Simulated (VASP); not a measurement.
# As (Cmce) in VASP: further runs, part 2 of 2

VASP 6.6.1. The steps go on from the part before.

### 3 Single point, PBEsol

This run uses another cell than the first one, of 21.70 Å³/atom.

The input, INCAR:

```
SYSTEM = As
PREC = Accurate
ENCUT = 510
EDIFF = 1E-6
ISMEAR = 0
SIGMA = 0.01
LREAL = .False.
LASPH = .True.
NELM = 120
ALGO = Normal
ISIF = 2
LWAVE = .False.
LCHARG = .True.
GGA = PS
LELF = .True.
LVHAR = .True.
NBANDS = 38
GGA_COMPAT = .False.
```

The input, KPOINTS:

```
regular mesh
0
Gamma
  10 10 8
  0 0 0
```

The input, POSCAR:

```
As
1.0
    1.8653246544     -5.4397514106      0.0000000000
    1.8653246544      5.4397514106      0.0000000000
    0.0000000000      0.0000000000      4.2765936783
As
4
Direct
    0.1119999353      0.8880000647      0.9447394906
    0.6119999353      0.3880000647      0.5552605094
    0.8880000647      0.1119999353      0.0552605094
    0.3880000647      0.6119999353      0.4447394906
```

Potentials or basis: VASP PAW PBE potentials, release 64 (As_d).

Command:

```
> cat potpaw_PBE.64/As_d/POTCAR > POTCAR
> mpirun -np 1 vasp_std > vasp.out
```

OUTCAR:

```text
SYSTEM = As
   PREC = Accurate
   ENCUT = 510
   EDIFF = 1E-6
   ISMEAR = 0
   LREAL = .False.
   LASPH = .True.
   NELM = 120
   ISIF = 2
   GGA = PS

 ion  position               nearest neighbor table
   1  0.112  0.888  0.945-   3 2.48   2 2.50   2 2.50
   2  0.612  0.388  0.555-   4 2.48   1 2.50   1 2.50
   3  0.888  0.112  0.055-   1 2.48   4 2.50   4 2.50
   4  0.388  0.612  0.445-   2 2.48   3 2.50   3 2.50

  LATTYP: Found a base centered orthorhombic cell.
 ALAT       =     3.7306493088
 B/A-ratio  =     2.9162491354
 C/A-ratio  =     1.1463403082

  Lattice vectors:

 A1 = (   1.8653246544,  -5.4397514106,   0.0000000000)
 A2 = (   1.8653246544,   5.4397514106,   0.0000000000)
 A3 = (   0.0000000000,   0.0000000000,   4.2765936783)

Analysis of symmetry for initial positions (statically):
=====================================================================
 Subroutine PRICEL returns:
 Original cell was already a primitive cell.

 Routine SETGRP: Setting up the symmetry group for a
 base centered orthorhombic supercell.

 Subroutine GETGRP returns: Found  8 space group operations
 (whereof  4 operations were pure point group operations)
 out of a pool of  8 trial point group operations.

The static configuration has the point symmetry C_2h.
 The point group associated with its full space group is D_2h.

Analysis of symmetry for dynamics (positions and initial velocities):
=====================================================================
 Subroutine PRICEL returns:
 Original cell was already a primitive cell.

 Routine SETGRP: Setting up the symmetry group for a
 base centered orthorhombic supercell.

 Subroutine GETGRP returns: Found  8 space group operations
 (whereof  4 operations were pure point group operations)
 out of a pool of  8 trial point group operations.

The dynamic configuration has the point symmetry C_2h.
 The point group associated with its full space group is D_2h.

 Subroutine INISYM returns: Found  8 space group operations
 (whereof  4 operations are pure point group operations),
 and found     1 'primitive' translations

----------------------------------------------------------------------------------------

                                     Primitive cell

  volume of cell :      86.7884

  direct lattice vectors                    reciprocal lattice vectors
     1.865324654 -5.439751411  0.000000000     0.268049853 -0.091915965  0.000000000
     1.865324654  5.439751411  0.000000000     0.268049853  0.091915965  0.000000000
     0.000000000  0.000000000  4.276593678     0.000000000  0.000000000  0.233830959

  length of vectors
     5.750680958  5.750680958  4.276593678     0.283371256  0.283371256  0.233830959

  position of ions in fractional coordinates (direct lattice)
     0.111999935  0.888000065  0.944739491
     0.611999935  0.388000065  0.555260509
     0.888000065  0.111999935  0.055260509
     0.388000065  0.611999935  0.444739491

  ion indices of the primitive-cell ions
   primitive index   ion index
                 1           1
                 2           2
                 3           3
                 4           4

----------------------------------------------------------------------------------------

 KPOINTS: regular mesh

Automatic generation of k-mesh.
 Grid dimensions read from file:
 generate k-points for:   10   10    8

 Generating k-lattice:

  Cartesian coordinates                     Fractional coordinates (reciprocal lattice)
     0.026804985 -0.009191596  0.000000000     0.100000000  0.000000000  0.000000000
     0.026804985  0.009191596  0.000000000     0.000000000  0.100000000  0.000000000
     0.000000000  0.000000000  0.029228870     0.000000000  0.000000000  0.125000000

  Length of vectors
     0.028337126  0.028337126  0.029228870

  Shift w.r.t. Gamma in fractional coordinates (k-lattice)
     0.000000000  0.000000000  0.000000000

 Subroutine IBZKPT returns following result:
 ===========================================

 Found    155 irreducible k-points:

 Following reciprocal coordinates:
            Coordinates               Weight
  0.000000  0.000000  0.000000      1.000000
  0.100000  0.000000  0.000000      4.000000
  0.200000  0.000000  0.000000      4.000000
  0.300000 -0.000000  0.000000      4.000000
  0.400000  0.000000  0.000000      4.000000
  0.500000 -0.000000  0.000000      2.000000
[... 16 lines left out ...]
  0.300000  0.300000  0.000000      2.000000
  0.400000  0.300000  0.000000      4.000000
 [... further k-points ...]
   k-points           NKPTS =    155   k-points in BZ     NKDIM =    155   number of bands    NBANDS=     38
   number of dos      NEDOS =    301   number of ions     NIONS =      4
   total plane-waves  NPLWV =  56448
   dimension x,y,z NGX =    42 NGY =   42 NGZ =   32
   dimension x,y,z NGXF=    84 NGYF=   84 NGZF=   64
   ions per type =               4
   NGX,Y,Z   is equivalent  to a cutoff of  12.14, 12.14, 12.44 a.u.
   NGXF,Y,Z  is equivalent  to a cutoff of  24.28, 24.28, 24.88 a.u.
 SYSTEM =  As
   PREC   = accura    normal or accurate (medium, high low for compatibility)
   ISTART =      0    job   : 0-new  1-cont  2-samecut
   ICHARG =      2    charge: 1-file 2-atom 10-const
   ISPIN  =      1    spin polarized calculation?
   LNONCOLLINEAR =      F non collinear calculations
   LSORBIT =      F    spin-orbit coupling
   LASPH  =      T    aspherical Exc in radial PAW
   ENCUT  =  510.0 eV  37.48 Ry    6.12 a.u.  10.59 10.59  7.87*2*pi/ulx,y,z
   NELM   =    120;   NELMIN=  2; NELMDL= -5     # of ELM steps
   EDIFF  = 0.1E-05   stopping-criterion for ELM
   LREAL  =      F    real-space projection
   EDIFFG = 0.1E-04   stopping-criterion for IOM
   NSW    =      0    number of steps for IOM
   IBRION =     -1    ionic relax: 0-MD 1-quasi-New 2-CG
   NFREE  =      0    steps in history (QN), initial steepest desc. (CG)
   ISIF   =      2    stress and relaxation
   ISYM   =      2    0-nonsym 1-usesym 2-fastsym
   POTIM  = 0.5000    time-step for ionic-motion
   TEBEG  =    0.0;   TEEND  =   0.0 temperature during run
   PSTRESS=    0.0 pullay stress
   NELECT =      60.0000    total number of electrons
   NUPDOWN=      -1.0000    fix difference up-down
   EMIN   =  10.00;   EMAX   =-10.00  energy-range for DOS
   EFERMI =   0.00;   METHOD = LEGACY
   ISMEAR =     0;   SIGMA  =   0.01  broadening in eV -4-tet -1-fermi 0-gaus
   EFERMI_NEDOS =   21; number of points for ismear=-14 and -15
   IALGO  =     38    algorithm
   IMIX   =      4    mixing-type and parameters
     AMIX     =   0.40;   BMIX     =  1.00
     AMIX_MAG =   1.60;   BMIX_MAG =  1.00
  volume/ion in A,a.u.               =      21.70       146.42
  Fermi-wavevector in a.u.,A,eV,Ry     =   1.447565  2.735501 28.510255  2.095445
  Thomas-Fermi vector in A             =   2.565505
   LORBIT       =      0    0 simple, 1 ext, 2 COOP (PROOUT), +10 PAW based schemes
   GGA     = PS    functional components
   LHFCALC =     F    Hartree Fock is set to
   AEXX    =    0.0000 exact exchange contribution
   IVDW    =     0    specifies the selected vdW correction
   LEPSILON=     F    determine dielectric tensor
   LRPA    =     F    only Hartree local field effects (RPA)
 non-spin polarized calculation
 Gauss-broadening in eV      SIGMA  =   0.01
  energy-cutoff  :      510.00
  volume of cell :       86.79
 maximum number of plane-waves:      2290
   NGX = 21   NGY = 21   NGZ = 15

 number of electron      60.0000034 magnetization

 Free energy of the ion-electron system (eV)
  ---------------------------------------------------
  ext. energy  EPLUGINS =         0.00000000
  ---------------------------------------------------
  free energy    TOTEN  =       -20.32680515 eV

  energy without entropy =      -20.32677829  energy(sigma->0) =      -20.32679172

 E-fermi :   3.3278     XC(G=0): -10.8115

 val. band max:        3.3227344743   @ k =   0.5000   0.5000   0.0000
 cond. band min:       3.3493040337   @ k =   0.5000   0.4000   0.1250
 fundamental gap:      0.0265695594
 Fermi energy:         3.3277900197

 k-point     1 :       0.0000    0.0000    0.0000
  band No.  band energies     occupation
      1     -32.6457      2.00000
      2     -32.6443      2.00000
      3     -32.6241      2.00000
      4     -32.5977      2.00000
      5     -32.5933      2.00000
      6     -32.5648      2.00000
[... 973 lines left out ...]
     37       9.5808      0.00000
     38      10.9271      0.00000

 [... further k-points ...]

------------------------ aborting loop because EDIFF is reached ----------------------------------------

  FORCE on cell =-STRESS in cart. coord.  units (eV):
  Direction    XX          YY          ZZ          XY          YZ          ZX
  --------------------------------------------------------------------------------------
  -------------------------------------------------------------------------------------
  Total        0.0641661      0.0685433      0.0738709      0.0000000     -0.0000000      0.0000000
  in kB        1.1845532      1.2653601      1.3637124      0.0000000     -0.0000000      0.0000000
  external PRESSURE =       1.2712085 kB  Pullay stress =       0.0000000 kB

 VOLUME and BASIS-vectors are now :
 -----------------------------------------------------------------------------
  energy-cutoff  :      510.00
  volume of cell :       86.79
      direct lattice vectors                 reciprocal lattice vectors
     1.865324654 -5.439751411  0.000000000     0.268049853 -0.091915965  0.000000000
     1.865324654  5.439751411  0.000000000     0.268049853  0.091915965  0.000000000
     0.000000000  0.000000000  4.276593678     0.000000000  0.000000000  0.233830959

 POSITION                                       TOTAL-FORCE (eV/Angst)
 -----------------------------------------------------------------------------------
      1.86532      4.22125      4.04027         0.000000     -0.008395      0.006843
      1.86532     -1.21850      2.37462         0.000000     -0.008395     -0.006843
      1.86532     -4.22125      0.23633         0.000000      0.008395     -0.006843
      1.86532      1.21850      1.90197         0.000000      0.008395      0.006843
 -----------------------------------------------------------------------------------
    total drift:                                0.000000      0.000000      0.000000

  FREE ENERGIE OF THE ION-ELECTRON SYSTEM (eV)
  ---------------------------------------------------
  free  energy   TOTEN  =       -20.3268051513 eV

  energy  without entropy=      -20.3267782915  energy(sigma->0) =      -20.32679172
```

OSZICAR:

```text
N       E                     dE             d eps       ncg     rms          rms(c)
DAV:   1     0.561071917191E+03    0.56107E+03   -0.24601E+04 15490   0.771E+03
DAV:   2     0.813161921679E+02   -0.47976E+03   -0.46315E+03 11802   0.122E+03
DAV:   3    -0.121481280025E+02   -0.93464E+02   -0.90415E+02 12138   0.217E+02
DAV:   4    -0.201941905953E+02   -0.80461E+01   -0.78849E+01 14056   0.713E+01
DAV:   5    -0.204304273956E+02   -0.23624E+00   -0.23594E+00 13012   0.154E+01    0.569E+00
DAV:   6    -0.203625513878E+02    0.67876E-01   -0.65825E-02 15712   0.254E+00    0.327E+00
DAV:   7    -0.203260314758E+02    0.36520E-01   -0.37413E-02 17282   0.187E+00    0.130E-01
DAV:   8    -0.203267742464E+02   -0.74277E-03   -0.70090E-03 13074   0.101E+00    0.682E-02
DAV:   9    -0.203268011962E+02   -0.26950E-04   -0.98785E-05 15430   0.117E-01    0.170E-02
DAV:  10    -0.203268050082E+02   -0.38120E-05   -0.12486E-05 13006   0.455E-02    0.542E-03
DAV:  11    -0.203268051513E+02   -0.14313E-06   -0.71817E-07  8310   0.973E-03
   1 F= -.20326805E+02 E0= -.20326792E+02  d E =-.268598E-04
```

stdout:

```text
POSCAR found type information on POSCAR As
 POSCAR found :  1 types and       4 ions
 scaLAPACK will be used
 -----------------------------------------------------------------------------
|                                                                             |
|                                                                             |
|     You enforced a specific xc type in the INCAR file but a different       |
|     I HOPE YOU KNOW WHAT YOU ARE DOING!                                     |
|                                                                             |
 -----------------------------------------------------------------------------

 LDA part: xc-table for (Slater+PW92), standard interpolation
 POSCAR, INCAR and KPOINTS ok, starting setup
 FFT: planning ... GRIDC
 FFT: planning ... GRID_SOFT
 FFT: planning ... GRID
 WAVECAR not read
 entering main loop
```

Run time: 7.4 min. Hardware: 1 thread of Intel Xeon Platinum 8259CL at 2.50GHz (Skylake/Cascade Lake), shared host; peak memory 0.46 GiB.

Results:

- Free energy: -20.3268 eV
- Pressure: 0.1 GPa
- Largest force: 0.011 eV/Å
- Band gap on the k mesh: zero (bands 30 and 31 overlap by 0.36 eV)

Forces in eV/Å, atoms in the order of the input:
```
As   0.000 -0.008  0.007
As   0.000 -0.008 -0.007
As   0.000  0.008 -0.007
As   0.000  0.008  0.007
```

Caveat: the PAW data sets were made with another functional, which shifts forces and pressure a little.

The gap in the log of VASP goes by the Fermi energy; the results here count the filled bands.